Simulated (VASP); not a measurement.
Write the native input for VASP 6.6.1 that does the following.

| Item | Value |
| --- | --- |
| Task | single point |
| Functional | LDA |
| Potentials or basis | VASP PAW LDA potentials, release 64 (Mg, Rh_pv) |
| Cutoff | 520 eV |
| k mesh | 10 × 10 × 10 |
| Occupations | fermi-dirac, width 0.05 eV |
| Spin | no spin polarisation |
| Dipole correction | no |
| Further INCAR settings | ALGO = Normal; EDIFF = 1e-06; NBANDS = 16 |

The structure of MgRh lies in POSCAR:

```
MgRh
1.0
    3.0992000000      0.0000000000      0.0000000000
    0.0000000000      3.0992000000      0.0000000000
    0.0000000000      0.0000000000      3.0992000000
Mg Rh
1 1
Direct
   -0.0450000000     -0.0450000000     -0.0450000000
    0.5450000000      0.5450000000      0.5450000000
```

This cell differs from its parent crystal: shortest bond scaled by 0.82.

These files were run (other wordings do the same):

INCAR

```
ALGO = Normal ; EDIFF = 1E-6
ENCUT = 520 ; ISIF = 2
ISMEAR = -1 ; LASPH = True
LCHARG = False ; LREAL = False
LWAVE = False ; NBANDS = 16
NELM = 100 ; PREC = Accurate
SIGMA = 0.05
```

KPOINTS

```
k-points
0
Gamma
  10 10 10
```

Potentials or basis: VASP PAW LDA potentials, release 64 (Mg, Rh_pv).

Run with:

```console
$ cat potpaw_LDA.64/Mg/POTCAR potpaw_LDA.64/Rh_pv/POTCAR > POTCAR
$ mpirun -np 1 vasp_std > vasp.out
```

Results of the run:

```json
{
  "Pressure": "4.3 GPa",
  "Largest force": "3.828 eV/Å"
}
```

Caveat: the cell differs from its parent crystal (shortest bond scaled by 0.82); forces of over 1 eV/Å act on the atoms, so gaps and moduli don't describe the material at rest.

Wall time 54 s on 1 thread of AMD EPYC 7R43 64-Core Processor (Zen 3), on a shared host, peak memory 0.14 GiB.
